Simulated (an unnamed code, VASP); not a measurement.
**One calculation of SrO, two programs**

```
Sr O
1.0
     4.27003    0.00000    0.00000
    -2.13502    3.69796    0.00000
     0.00000    0.00000    5.14445
Sr O
2 2
Direct
  0.33333 0.66667 0.93750
  0.66667 0.33333 0.43750
  0.33333 0.66667 0.43750
  0.66667 0.33333 0.93750
```

Alike in both runs: task single point; functional HSE06; k mesh 6 × 6 × 4; no spin polarisation.

|  | VASP | unnamed code |
| --- | --- | --- |
| version | VASP 6.6.1 | unnamed code |
| potentials or method | VASP PAW PBE potentials, release 64 (Sr_sv, O) | plane waves, PAW |
| plane-wave cutoff (eV) | 520 | 420 |
| occupations | gaussian, width 0.01 eV | fixed |
| valence electrons in the cell | 32 | 32 |

The unnamed code gave:

| Quantity | Value |
| --- | --- |
| gap on the k mesh at the Fermi level (eV) | 4.00 |
| pressure (GPa) | -0.3 |

Question: Estimate VASP's values.

Answer: gap on the k mesh at the Fermi level (eV): 3.98; pressure (GPa): 0.1.

The unnamed code's warnings: stress exchange threshold loose, stress scf threshold loose.

Cost of the runs:

- unnamed code: 82 s of wall time on 4 threads of an Intel Xeon at 2.7 GHz, started by `dft run input.yaml --threads 4 --pin off --max-ram 4608MiB --backend cpu --events-out ev --progress --plain --runs-dir out`.

Each run was timed once on a host shared with other jobs, which can slow it. A run may also have computed things that aren't shown. The unnamed code was a development build.
